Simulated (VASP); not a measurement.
A run of VASP 6.6.1 is set up as follows.

The input POSCAR:

```
AlN
1.0
    3.0705893553      0.0000000000      0.0000000000
   -1.5352946777      2.6592083862      0.0000000000
    0.0000000000      0.0000000000      4.9158046323
Al N
2 2
Direct
    0.6666666667      0.3333333333      0.4990510259
    0.3333333333      0.6666666667      0.9990510259
    0.6666666667      0.3333333333      0.8809489741
    0.3333333333      0.6666666667      0.3809489741
```

The input INCAR.step1:

```
PREC = Accurate
ENCUT = 600
ISMEAR = 0
SIGMA = 0.02
LREAL = F
LASPH = T
NELM = 80
GGA = PE
ALGO = Normal
EDIFF = 1E-4
LWAVE = T
LCHARG = F
```

Contents of INCAR.step2:

```
PREC = Accurate
ENCUT = 600
EDIFF = 1E-6
ISMEAR = 0
SIGMA = 0.02
LREAL = F
LASPH = T
NELM = 80
ALGO = Normal
ISIF = 3
LWAVE = F
LCHARG = F
METAGGA = R2SCAN
LMIXTAU = T
IBRION = 2
NSW = 70
EDIFFG = -0.008
PSTRESS = 80.0
ISTART = 1
```

KPOINTS

```
regular mesh
0
Gamma
  12 12 6
```

Potentials or basis: VASP PAW PBE potentials, release 64 (Al, N).

Command:

```console
$ cat potpaw_PBE.64/Al/POTCAR potpaw_PBE.64/N/POTCAR > POTCAR
$ cp INCAR.step1 INCAR
$ mpirun -np 1 vasp_std > vasp.out
$ cp INCAR.step2 INCAR
$ mpirun -np 1 vasp_std > vasp.out
```

Question: What does it give for the relaxed cell?

Answer: a = 3.072 Å, b = 3.072 Å, c = 4.909 Å, α = 90.00°, β = 90.00°, γ = 120.00°.

Question: What does it give for the band gap on the k mesh?

Answer: 5.25 eV.

Question: Predict the relaxed volume.

Answer: 10.03 Å³/atom.

Question: Predict the space group after relaxing (to 0.1 Å).

Answer: P6_3mc (No. 186).

Step by step:
```
step  energy change (eV)  largest force (eV/Å)  pressure (GPa)  volume (Å³)
   1              0.0000                0.0106            7.85        40.14
   2              0.0026                0.0110            8.16        40.09
   3              0.0019                0.0109            8.07        40.10
   4              0.0023                0.0109            8.12        40.09
   5              0.0013                0.0004            7.99        40.11
```

Caveat: the cell is relaxed towards a set pressure, so the run minimises the enthalpy, not the energy; the PAW data sets were made with another functional, which shifts forces and pressure a little. A k mesh can miss the band edges.

The r2SCAN cell relaxation behind this (4 atoms in its input) needed 7.9 min of wall time on one MPI rank of AMD EPYC 9R14 (Zen 4). The host was shared with other jobs, which can slow a run.
